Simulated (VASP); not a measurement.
Crystal: C.

```
C
1.0
    -1.52000    1.52000    1.52000
     1.52000   -1.52000    1.52000
     1.52000    1.52000   -1.52000
C
3
Direct
  0.50000 0.00000 0.50000
  0.50000 0.50000 0.00000
  0.00000 0.50000 0.50000
```

The cell was built from a structure type or drawn by symmetry, and may not be a known phase.

* Program: VASP 6.6.1
* Task: relaxation of cell and atoms
* Functional: PBE
* Potentials or basis: VASP PAW PBE potentials, release 64 (C)
* Cutoff: 600 eV
* k mesh: 8 × 8 × 8
* Occupations: gaussian, width 0.1 eV
* Spin: no spin polarisation

At the start: pressure 129.2 GPa; volume 4.68 Å³/atom.

How do energy, volume and symmetry change on relaxing?

Over 4 steps the energy falls by 455.5 meV/atom and the volume is 6.10 Å³/atom (+30.4 %); space group Im-3m (No. 229, to 0.1 Å) before and after.

The path:
```csv
step,energy change (eV),largest force (eV/Å),pressure (GPa),volume (Å³)
1,0.0000,0.0000,129.24,14.05
2,-0.6495,0.0000,-36.92,23.21
3,-1.3661,0.0000,-1.41,18.41
4,-1.3666,0.0000,-0.16,18.31
```

Final structure:
```
C
1.0
    -1.66043    1.66043    1.66043
     1.66043   -1.66043    1.66043
     1.66043    1.66043   -1.66043
C
3
Cartesian
  0.0000 1.6604 0.0000
  0.0000 0.0000 1.6604
  1.6604 0.0000 0.0000
```

Caveat: the k points lie up to 0.33 Å⁻¹ apart in the final cell, too coarse for converged energies and pressures of a metal; the volume moved by over 15 % at a fixed basis, so the end points are rough.

Run time: the PBE cell relaxation behind this (3 atoms in its input) took 25 s of wall time on one MPI rank of Intel Xeon 8259CL. The command was `mpirun -np 1 vasp_std > vasp.out`. The host was shared with other jobs.
